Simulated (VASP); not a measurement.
# BiAu (C2/m) in VASP: settings compared

BiAu is run at these levels: PBE+U, PBE; tasks: single point.

Everything below comes from runs of VASP 6.6.1. Logs are shortened: lines on timing, memory, paths and dates and some standing lists are left out, and cuts for length are marked.

## 1. The cell of the first run

Symmetry: C2/m, No. 12, monoclinic system. The conventional cell has a = 4.446 Å, b = 4.402 Å, c = 5.706 Å, α = 90.00°, β = 91.66°, γ = 90.00°. Within 3.8 Å of Bi (site symmetry 2/m) lie 2 Au at 2.85 Å and 4 Bi at 3.13 Å. Au (site symmetry 2/m) has 2 Bi at 2.85 Å and 4 Au at 3.13 Å within 3.8 Å.

## 2. Single point, PBE+U

File INCAR:

```
PREC = Accurate ; ENCUT = 500
EDIFF = 1E-6 ; ISMEAR = -1
SIGMA = 0.06802846561497 ; LREAL = F
LASPH = T ; NELM = 200
ALGO = Normal ; ISIF = 2
LWAVE = F ; LCHARG = F
LMAXMIX = 4 ; LDAU = T
LDAUTYPE = 2 ; LDAUL = -1 2
LDAUU = 0 2.6 ; LDAUJ = 0 0
LDAUPRINT = 1 ; GGA = PE
NBANDS = 20 ; GGA_COMPAT = F
```

File KPOINTS:

```
Automatic mesh
0
Gamma
  2 2 2
```

File POSCAR:

```
BiAu
1.0
    2.2231616056     -2.2009520000      0.0000000000
    2.2231616056      2.2009520000      0.0000000000
   -0.1656758554      0.0000000000      5.7035559620
Bi Au
1 1
Direct
    0.0000000000      0.0000000000      0.5000000000
    0.0000000000      0.0000000000      0.0000000000
```

Potentials or basis: VASP PAW PBE potentials, release 64 (Bi_d, Au).

On the command line:

```sh
$ cat potpaw_PBE.64/Bi_d/POTCAR potpaw_PBE.64/Au/POTCAR > POTCAR
$ mpirun -np 1 vasp_std > vasp.out
```

OUTCAR:

```text
PREC = Accurate
   ENCUT = 500
   EDIFF = 1E-6
   ISMEAR = -1
   LREAL = F
   LASPH = T
   NELM = 200
   ISIF = 2
   GGA = PE

 ion  position               nearest neighbor table
   1  0.000  0.000  0.500-   2 2.85   2 2.85
   2  0.000  0.000  0.000-   1 2.85   1 2.85

  LATTYP: Found a base centered monoclinic cell.
 ALAT       =     4.4463232112
 B/A-ratio  =     0.9900099005
 C/A-ratio  =     1.2832989067
 COS(beta)  =    -0.0290355708

  Lattice vectors:

 A1 = (   2.2231616056,  -2.2009520000,   0.0000000000)
 A2 = (   2.2231616056,   2.2009520000,   0.0000000000)
 A3 = (  -0.1656758554,   0.0000000000,   5.7035559620)

Analysis of symmetry for initial positions (statically):
=====================================================================
 Subroutine PRICEL returns:
 Original cell was already a primitive cell.

 Routine SETGRP: Setting up the symmetry group for a
 base centered monoclinic supercell.

 Subroutine GETGRP returns: Found  4 space group operations
 (whereof  4 operations were pure point group operations)
 out of a pool of  4 trial point group operations.

The static configuration has the point symmetry C_2h.

Analysis of symmetry for dynamics (positions and initial velocities):
=====================================================================
 Subroutine PRICEL returns:
 Original cell was already a primitive cell.

 Routine SETGRP: Setting up the symmetry group for a
 base centered monoclinic supercell.

 Subroutine GETGRP returns: Found  4 space group operations
 (whereof  4 operations were pure point group operations)
 out of a pool of  4 trial point group operations.

The dynamic configuration has the point symmetry C_2h.

 Subroutine INISYM returns: Found  4 space group operations
 (whereof  4 operations are pure point group operations),
 and found     1 'primitive' translations

----------------------------------------------------------------------------------------

                                     Primitive cell

  volume of cell :      55.8158

  direct lattice vectors                    reciprocal lattice vectors
     2.223161606 -2.200952000  0.000000000     0.224904928 -0.227174423  0.006532997
     2.223161606  2.200952000  0.000000000     0.224904928  0.227174423  0.006532997
    -0.165675855  0.000000000  5.703555962     0.000000000  0.000000000  0.175329217

  length of vectors
     3.128360150  3.128360150  5.705961716     0.319739151  0.319739151  0.175329217

  position of ions in fractional coordinates (direct lattice)
     0.000000000  0.000000000  0.500000000
     0.000000000  0.000000000  0.000000000

  ion indices of the primitive-cell ions
   primitive index   ion index
                 1           1
                 2           2

----------------------------------------------------------------------------------------

 KPOINTS: Automatic mesh

Automatic generation of k-mesh.
 Grid dimensions read from file:
 generate k-points for:    2    2    2

 Generating k-lattice:

  Cartesian coordinates                     Fractional coordinates (reciprocal lattice)
     0.112452464 -0.113587211  0.003266499     0.500000000  0.000000000  0.000000000
     0.112452464  0.113587211  0.003266499     0.000000000  0.500000000  0.000000000
     0.000000000  0.000000000  0.087664608     0.000000000  0.000000000  0.500000000

  Length of vectors
     0.159869576  0.159869576  0.087664608

  Shift w.r.t. Gamma in fractional coordinates (k-lattice)
     0.000000000  0.000000000  0.000000000

 Subroutine IBZKPT returns following result:
 ===========================================

 Found      6 irreducible k-points:

 Following reciprocal coordinates:
            Coordinates               Weight
  0.000000  0.000000  0.000000      1.000000
  0.500000  0.000000  0.000000      2.000000
  0.500000  0.500000  0.000000      1.000000
  0.000000  0.000000  0.500000      1.000000
  0.500000  0.000000  0.500000      2.000000
  0.500000  0.500000  0.500000      1.000000
   k-points           NKPTS =      6   k-points in BZ     NKDIM =      6   number of bands    NBANDS=     20
   number of dos      NEDOS =    301   number of ions     NIONS =      2
   total plane-waves  NPLWV =  24192
   dimension x,y,z NGX =    24 NGY =   24 NGZ =   42
   dimension x,y,z NGXF=    48 NGYF=   48 NGZF=   84
   ions per type =               1   1
   NGX,Y,Z   is equivalent  to a cutoff of  12.75, 12.75, 12.24 a.u.
   NGXF,Y,Z  is equivalent  to a cutoff of  25.51, 25.51, 24.47 a.u.
 SYSTEM =  unknown system
   PREC   = accura    normal or accurate (medium, high low for compatibility)
   ISTART =      0    job   : 0-new  1-cont  2-samecut
   ICHARG =      2    charge: 1-file 2-atom 10-const
   ISPIN  =      1    spin polarized calculation?
   LNONCOLLINEAR =      F non collinear calculations
   LSORBIT =      F    spin-orbit coupling
   LASPH  =      T    aspherical Exc in radial PAW
   ENCUT  =  500.0 eV  36.75 Ry    6.06 a.u.   5.70  5.70 10.40*2*pi/ulx,y,z
   NELM   =    200;   NELMIN=  2; NELMDL= -5     # of ELM steps
   EDIFF  = 0.1E-05   stopping-criterion for ELM
   LREAL  =      F    real-space projection
   EDIFFG = 0.1E-04   stopping-criterion for IOM
   NSW    =      0    number of steps for IOM
   IBRION =     -1    ionic relax: 0-MD 1-quasi-New 2-CG
   NFREE  =      0    steps in history (QN), initial steepest desc. (CG)
   ISIF   =      2    stress and relaxation
   ISYM   =      2    0-nonsym 1-usesym 2-fastsym
   POTIM  = 0.5000    time-step for ionic-motion
   TEBEG  =    0.0;   TEEND  =   0.0 temperature during run
   PSTRESS=    0.0 pullay stress
   NELECT =      26.0000    total number of electrons
   NUPDOWN=      -1.0000    fix difference up-down
   EMIN   =  10.00;   EMAX   =-10.00  energy-range for DOS
   EFERMI =   0.00;   METHOD = LEGACY
   ISMEAR =    -1;   SIGMA  =   0.07  broadening in eV -4-tet -1-fermi 0-gaus
   EFERMI_NEDOS =   21; number of points for ismear=-14 and -15
   IALGO  =     38    algorithm
   IMIX   =      4    mixing-type and parameters
     AMIX     =   0.40;   BMIX     =  1.00
     AMIX_MAG =   1.60;   BMIX_MAG =  1.00
  volume/ion in A,a.u.               =      27.91       188.33
  Fermi-wavevector in a.u.,A,eV,Ry     =   1.269054  2.398165 21.912164  1.610499
  Thomas-Fermi vector in A             =   2.402116
   LORBIT       =      0    0 simple, 1 ext, 2 COOP (PROOUT), +10 PAW based schemes
 LDA+U is selected, type is set to LDAUTYPE =  2
   angular momentum for each species LDAUL =    -1    2
   U (eV)           for each species LDAUU =   0.0  2.6
   J (eV)           for each species LDAUJ =   0.0  0.0
   GGA     = PE    functional components
   LHFCALC =     F    Hartree Fock is set to
   AEXX    =    0.0000 exact exchange contribution
   IVDW    =     0    specifies the selected vdW correction
   LEPSILON=     F    determine dielectric tensor
   LRPA    =     F    only Hartree local field effects (RPA)
 non-spin polarized calculation
  energy-cutoff  :      500.00
  volume of cell :       55.82
 maximum number of plane-waves:      1430
 NGX is ok and might be reduce to    24
   NGX = 11   NGY = 11   NGZ = 21

atom =   2  type =  2  l = 2

 onsite density matrix

spin component  1

  0.8967  0.0010  0.0000  0.0000  0.0000
  0.0010  0.9121  0.0000  0.0000  0.0000
  0.0000  0.0000  0.8828  0.0015  0.0003
  0.0000  0.0000  0.0015  0.9120  0.0000
  0.0000  0.0000  0.0003  0.0000  0.9192

spin component  2

  0.8967  0.0010  0.0000  0.0000  0.0000
  0.0010  0.9121  0.0000  0.0000  0.0000
  0.0000  0.0000  0.8828  0.0015  0.0003
  0.0000  0.0000  0.0015  0.9120  0.0000
  0.0000  0.0000  0.0003  0.0000  0.9192

 occupancies and eigenvectors

  o =  0.8828  v =  0.0000  0.0000  0.9987 -0.0497 -0.0078  0.0000  0.0000  0.0000  0.0000  0.0000      0.0000  0.0000  0.0000  0.0000  0.0000  0.0000  0.0000  0.0000  0.0000  0.0000
  o =  0.8828  v =  0.0000  0.0000  0.0000  0.0000  0.0000  0.0000  0.0000  0.9987 -0.0497 -0.0078      0.0000  0.0000  0.0000  0.0000  0.0000  0.0000  0.0000  0.0000  0.0000  0.0000
  o =  0.8966  v =  0.0000  0.0000  0.0000  0.0000  0.0000 -0.9980  0.0629  0.0000  0.0000  0.0000      0.0000  0.0000  0.0000  0.0000  0.0000  0.0000  0.0000  0.0000  0.0000  0.0000
  o =  0.8966  v = -0.9980  0.0629  0.0000  0.0000  0.0000  0.0000  0.0000  0.0000  0.0000  0.0000      0.0000  0.0000  0.0000  0.0000  0.0000  0.0000  0.0000  0.0000  0.0000  0.0000
  o =  0.9120  v =  0.0000  0.0000  0.0497  0.9987 -0.0059  0.0000  0.0000  0.0000  0.0000  0.0000      0.0000  0.0000  0.0000  0.0000  0.0000  0.0000  0.0000  0.0000  0.0000  0.0000
  o =  0.9120  v =  0.0000  0.0000  0.0000  0.0000  0.0000  0.0000  0.0000  0.0497  0.9987 -0.0059      0.0000  0.0000  0.0000  0.0000  0.0000  0.0000  0.0000  0.0000  0.0000  0.0000
  o =  0.9121  v =  0.0629  0.9980  0.0000  0.0000  0.0000  0.0000  0.0000  0.0000  0.0000  0.0000      0.0000  0.0000  0.0000  0.0000  0.0000  0.0000  0.0000  0.0000  0.0000  0.0000
  o =  0.9121  v =  0.0000  0.0000  0.0000  0.0000  0.0000  0.0629  0.9980  0.0000  0.0000  0.0000      0.0000  0.0000  0.0000  0.0000  0.0000  0.0000  0.0000  0.0000  0.0000  0.0000
  o =  0.9192  v =  0.0000  0.0000  0.0000  0.0000  0.0000  0.0000  0.0000  0.0081  0.0055  1.0000      0.0000  0.0000  0.0000  0.0000  0.0000  0.0000  0.0000  0.0000  0.0000  0.0000
  o =  0.9192  v =  0.0000  0.0000  0.0081  0.0055  1.0000  0.0000  0.0000  0.0000  0.0000  0.0000      0.0000  0.0000  0.0000  0.0000  0.0000  0.0000  0.0000  0.0000  0.0000  0.0000

 number of electron      25.9999991 magnetization

 Free energy of the ion-electron system (eV)
  ---------------------------------------------------
  ext. energy  EPLUGINS =         0.00000000
  ---------------------------------------------------
  free energy    TOTEN  =        -6.12022692 eV

  energy without entropy =       -6.09407778  energy(sigma->0) =       -6.10715235

 E-fermi :   6.6007     XC(G=0): -10.2137

 val. band max:        5.2129968787   @ k =   0.5000   0.0000   0.5000
 cond. band min:       6.6046197346   @ k =   0.5000   0.0000   0.5000
 fundamental gap:      1.3916228558
 Fermi energy:         6.6006581279

 k-point     1 :       0.0000    0.0000    0.0000
  band No.  band energies     occupation
      1     -16.3348      2.00000
      2     -16.2038      2.00000
      3     -15.9647      2.00000
      4     -15.9643      2.00000
      5     -15.8957      2.00000
      6      -6.3521      2.00000
[... 12 lines left out ...]
     19      18.1827      0.00000
[... 99 lines left out ...]
      4     -15.9627      2.00000
      5     -15.7146      2.00000
      6      -1.4815      2.00000
[... 12 lines left out ...]
     19      15.3203      0.00000
     20      16.7100      0.00000

------------------------ aborting loop because EDIFF is reached ----------------------------------------

  FORCE on cell =-STRESS in cart. coord.  units (eV):
  Direction    XX          YY          ZZ          XY          YZ          ZX
  --------------------------------------------------------------------------------------
  -------------------------------------------------------------------------------------
  Total       -0.4964103     -0.2569194      1.0719191      0.0000000      0.0000000     -0.0769554
  in kB      -14.2493174     -7.3748000     30.7691342      0.0000000      0.0000000     -2.2089820
  external PRESSURE =       3.0483389 kB  Pullay stress =       0.0000000 kB

 VOLUME and BASIS-vectors are now :
 -----------------------------------------------------------------------------
  energy-cutoff  :      500.00
  volume of cell :       55.82
      direct lattice vectors                 reciprocal lattice vectors
     2.223161606 -2.200952000  0.000000000     0.224904928 -0.227174423  0.006532997
     2.223161606  2.200952000  0.000000000     0.224904928  0.227174423  0.006532997
    -0.165675855  0.000000000  5.703555962     0.000000000  0.000000000  0.175329217

 POSITION                                       TOTAL-FORCE (eV/Angst)
 -----------------------------------------------------------------------------------
     -0.08284      0.00000      2.85178         0.000000      0.000000      0.000000
      0.00000      0.00000      0.00000        -0.000000      0.000000      0.000000
 -----------------------------------------------------------------------------------
    total drift:                                0.000000     -0.000000      0.000000

  FREE ENERGIE OF THE ION-ELECTRON SYSTEM (eV)
  ---------------------------------------------------
  free  energy   TOTEN  =        -6.1202269223 eV

  energy  without entropy=       -6.0940777838  energy(sigma->0) =       -6.10715235
```

Wall time 6.9 s (1 thread of Intel Xeon (Emerald Rapids), shared host); peak memory 0.16 GiB.

What came out:

```
Free energy            : -6.1202 eV
Pressure               : 0.3 GPa
Band gap on the k mesh : zero (bands 13 and 14 overlap by 3.04 eV)
```

Eigenvalues of the final occupation matrices:
```csv
site,spin,trace,eigenvalues
site 2 d,1,4.52,0.88 0.90 0.91 0.91 0.92
site 2 d,2,4.52,0.88 0.90 0.91 0.91 0.92
```

Caveat: the k points lie up to 1.00 Å⁻¹ apart, too coarse for converged energies and pressures of a metal; spin-orbit coupling is left out, which moves the levels of the heavy elements; U without spin polarisation on a metal has little footing; the U is typed as a test and isn't derived for this compound.

## 3. Single point, PBE

File INCAR:

```
  PREC = Accurate
  ENCUT = 500
  EDIFF = 1E-6
  ISMEAR = 0
  SIGMA = 0.1
  LREAL = False
  LASPH = True
  NELM = 120
  ALGO = Normal
  ISIF = 2
  LWAVE = False
  LCHARG = False
  GGA = PE
  NBANDS = 20
  NELECT = 28.0
  GGA_COMPAT = False
```

File KPOINTS:

```
Automatic mesh
0
Gamma
  6 6 4
```

POSCAR is that of step 2.

Potentials or basis: VASP PAW PBE potentials, release 64 (Bi_d, Au).

On the command line:

```sh
$ cat potpaw_PBE.64/Bi_d/POTCAR potpaw_PBE.64/Au/POTCAR > POTCAR
$ mpirun -np 1 vasp_std > vasp.out
```

Wall time 42 s (1 thread of Intel Xeon (Emerald Rapids), shared host); peak memory 0.19 GiB.

It converged, with:

```yaml
Free_energy: 8.0332 eV
```

Levels at points of the mesh, in eV from the Fermi level:
```
           k point  band 12  band 13  band 14  band 15  band 16  band 17
(0.00, 0.00, 0.00)    -4.59    -4.12     2.48     2.52     6.70     7.53
(0.50, 0.00, 0.00)    -4.41    -3.39    -1.19    -0.70     3.41     4.95
(0.50, 0.50, 0.00)    -4.16    -3.48    -1.07     1.48     2.05     2.26
(0.00, 0.00, 0.50)    -4.12     1.24     1.31     2.98     3.02     6.60
(0.50, 0.00, 0.50)    -4.71    -2.47    -2.19     3.92     4.62     5.47
(0.50, 0.50, 0.50)    -3.52    -3.48    -0.43     0.82     0.99     1.30
```

Caveat: the cell carries a net charge on a neutralising background, which shifts energy and pressure; the cell is charged against a uniform background, so pressure and absolute levels hang on convention; spin-orbit coupling is left out, which moves the levels of the heavy elements.

## 4. Single point, PBE

File INCAR:

```
SYSTEM = BiAu
PREC = Accurate
ENCUT = 500
EDIFF = 1E-6
ISMEAR = 1
SIGMA = 0.22
LREAL = .FALSE.
LASPH = .TRUE.
NELM = 120
ALGO = Normal
ISIF = 2
LWAVE = .FALSE.
LCHARG = .TRUE.
GGA = PE
LELF = .TRUE.
LVHAR = .TRUE.
NBANDS = 20
GGA_COMPAT = .FALSE.
```

File KPOINTS:

```
Automatic mesh
0
G
  6 6 4
  0 0 0
```

POSCAR is that of step 3.

On the command line:

```sh
$ cat potpaw_PBE.64/Bi_d/POTCAR potpaw_PBE.64/Au/POTCAR > POTCAR
$ mpirun -np 1 vasp_std > vasp.out
```

It took 32 s on 1 thread of Intel Xeon 8481C, shared host; peak memory 0.19 GiB.

The run converged. Its results:

```yaml
Free_energy: -6.7818 eV
Pressure: 0.5 GPa
Band_gap_on_the_k_mesh: zero (bands 13 and 14 overlap by 4.76 eV)
```

Stress tensor (GPa, compression positive):
```
 1.28  0.00 -0.01
 0.00  1.50  0.00
-0.01  0.00 -1.31
```

Levels at points of the mesh, in eV from the Fermi level:
```csv
k point,band 9,band 10,band 11,band 12,band 13,band 14,band 15,band 16,band 17,band 18
"(0.00, 0.00, 0.00)",-3.46,-2.92,-2.91,-2.69,-2.23,4.57,4.61,9.20,9.76,9.96
"(0.50, 0.00, 0.00)",-4.05,-2.89,-2.82,-2.64,-1.23,0.87,1.90,6.01,6.90,11.20
"(0.50, 0.50, 0.00)",-3.77,-2.57,-2.45,-2.44,-1.64,0.93,4.07,4.08,4.67,4.81
"(0.00, 0.00, 0.50)",-4.30,-2.99,-2.98,-2.23,3.34,3.81,5.01,5.05,9.03,9.47
"(0.50, 0.00, 0.50)",-4.22,-2.89,-2.87,-2.86,-0.53,0.50,5.93,6.91,7.37,8.89
"(0.50, 0.50, 0.50)",-4.25,-4.12,-1.64,-1.63,-1.54,1.52,3.32,3.48,3.94,7.84
```

Caveat: spin-orbit coupling is left out, which moves the levels of the heavy elements.

## 5. Single point, PBE

File INCAR:

```
ALGO = Normal ; EDIFF = 1E-6
ENCUT = 500 ; GGA = PE
GGA_COMPAT = F ; ISIF = 2
ISMEAR = 0 ; LASPH = T
LCHARG = F ; LREAL = F
LWAVE = F ; NBANDS = 20
NELM = 120 ; PREC = Accurate
SIGMA = 0.1
```

File KPOINTS:

```
k-points
0
Gamma
  2 2 1
```

POSCAR is that of step 4.

On the command line:

```sh
$ cat potpaw_PBE.64/Bi_d/POTCAR potpaw_PBE.64/Au/POTCAR > POTCAR
$ mpirun -np 1 vasp_std > vasp.out
```

It took 7.2 s on 1 thread of Intel Xeon 8481C, shared host; peak memory 0.15 GiB.

Results (log left out):

- Free energy: -6.5666 eV
- Pressure: 2.8 GPa
- Band gap on the k mesh: 1.13 eV

Stress tensor (GPa, compression positive):
```
-6.44  0.00 -1.95
 0.00 -5.72  0.00
-1.95  0.00 20.64
```

Levels at points of the mesh, in eV from the valence-band top:
```tsv
k point	band 10	band 11	band 12	band 13	band 14	band 15	band 16	band 17
(0.00, 0.00, 0.00)	-2.44	-2.32	-2.24	-1.80	5.94	5.98	10.48	10.67
(0.50, 0.00, 0.00)	-2.91	-2.34	-1.94	0.00	1.13	2.13	6.95	8.32
(0.50, 0.50, 0.00)	-1.67	-1.63	-1.22	-1.11	2.27	4.40	4.90	5.03
```

Caveat: the k points lie up to 1.10 Å⁻¹ apart, too coarse for converged energies, forces and pressures; spin-orbit coupling is left out, which moves the levels of the heavy elements.

(Part 1 of 2 ends here.)

The gap in the log of VASP goes by the Fermi energy; the results here count the filled bands.